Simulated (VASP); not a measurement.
A run of VASP 6.6.1 is set up as follows.

File INCAR:

```
PREC = Accurate ; ENCUT = 520
EDIFF = 1E-7 ; ISMEAR = 0
SIGMA = 0.1 ; LREAL = False
LASPH = True ; NELM = 100
ALGO = Normal ; ISIF = 2
LWAVE = False ; LCHARG = True
LDIPOL = True ; IDIPOL = 3
DIPOL = 0.5 0.5 0.500 ; GGA = PS
LELF = True ; LVHAR = True
LVACPOTAV = True ; NBANDS = 71
```

Contents of KPOINTS:

```
regular mesh
0
Gamma
  12 8 1
```

POSCAR

```
Ti
1.0
    2.9004352002      0.0000000000      0.0000000000
    0.0000000000      4.5909904468      0.0000000000
    0.0000000000      0.0000000000     25.8846857833
Ti
10
Direct
    0.0000000000      0.7500000000      0.2933631521
    0.5000000000      0.2500000000      0.3247563946
    0.5000000000      0.7500000000      0.3861570385
    0.0000000000      0.2500000000      0.4196246879
    0.0000000000      0.7500000000      0.4836450008
    0.5000000000      0.2500000000      0.5163550027
    0.5000000000      0.7500000000      0.5803753188
    0.0000000000      0.2500000000      0.6138429609
    0.0000000000      0.7500000000      0.6752436089
    0.5000000000      0.2500000000      0.7066368347
```

Potentials or basis: VASP PAW PBE potentials, release 64 (Ti_sv).

Launch:

```sh
$ cat potpaw_PBE.64/Ti_sv/POTCAR > POTCAR
$ mpirun -np 1 vasp_std > vasp.out
```

Problem. What does it give for the band gap on the k mesh?

Solution. Zero (bands 60 and 61 overlap by 0.50 eV).

Problem. Estimate the largest force.

Solution. 0.022 eV/Å.

Forces in eV/Å, atoms in the order of the input:
```
Ti   0.000  0.000  0.022
Ti   0.000  0.000  0.011
Ti   0.000  0.000 -0.022
Ti   0.000  0.000  0.009
Ti   0.000  0.000 -0.007
Ti   0.000  0.000  0.007
Ti   0.000  0.000 -0.009
Ti   0.000  0.000  0.022
Ti   0.000  0.000 -0.011
Ti   0.000  0.000 -0.022
```

Caveat: the PAW data sets were made with another functional, which shifts forces and pressure a little.

The PBEsol single point behind this (10 atoms in its input) took 68 min of wall time on one MPI rank of Intel Xeon 8259CL. The host was shared, so the time is rough.
